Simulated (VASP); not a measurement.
BaO:

```
Ba O
1.0
     0.00000    2.71701    2.71701
     2.71701    0.00000    2.71701
     2.71701    2.71701    0.00000
Ba O
1 1
Direct
  0.00000 0.00000 0.00000
  0.50000 0.50000 0.50000
```

```yaml
Program: VASP 6.6.1
Task: relaxation of cell and atoms
Functional: LDA
Potentials_or_basis: VASP PAW LDA potentials, release 64 (Ba_sv, O)
Cutoff: 600 eV
k_mesh: 8 × 8 × 8
Occupations: gaussian, width 0.01 eV
Spin: no spin polarisation
```

At the start: pressure 2.2 GPa; volume 20.06 Å³/atom.

Task: How do energy, volume and symmetry change on relaxing?

Result: Over 3 steps the energy falls by 3.3 meV/atom and the volume is 20.56 Å³/atom (+2.5 %); space group Fm-3m (No. 225, to 0.1 Å) before and after.

The path:
| step | energy change (eV) | largest force (eV/Å) | pressure (GPa) | volume (Å³) |
| --- | --- | --- | --- | --- |
| 1 | 0.0000 | 0.0000 | 2.19 | 40.11 |
| 2 | -0.0043 | 0.0000 | -1.21 | 41.73 |
| 3 | -0.0066 | 0.0000 | 0.00 | 41.11 |

Final structure:
```
CELL_PARAMETERS angstrom
0.00000 2.73930 2.73930
2.73930 0.00000 2.73930
2.73930 2.73930 0.00000
ATOMIC_POSITIONS crystal
Ba 0.00000 0.00000 0.00000
O 0.50000 0.50000 0.50000
```

Time and hardware: the LDA cell relaxation behind this (2 atoms in its input) took 26 s (wall time) on one MPI rank of AMD EPYC 9R45 (Zen 5). The command was `mpirun -np 1 vasp_std > vasp.out`. The host was shared, so the time is rough.
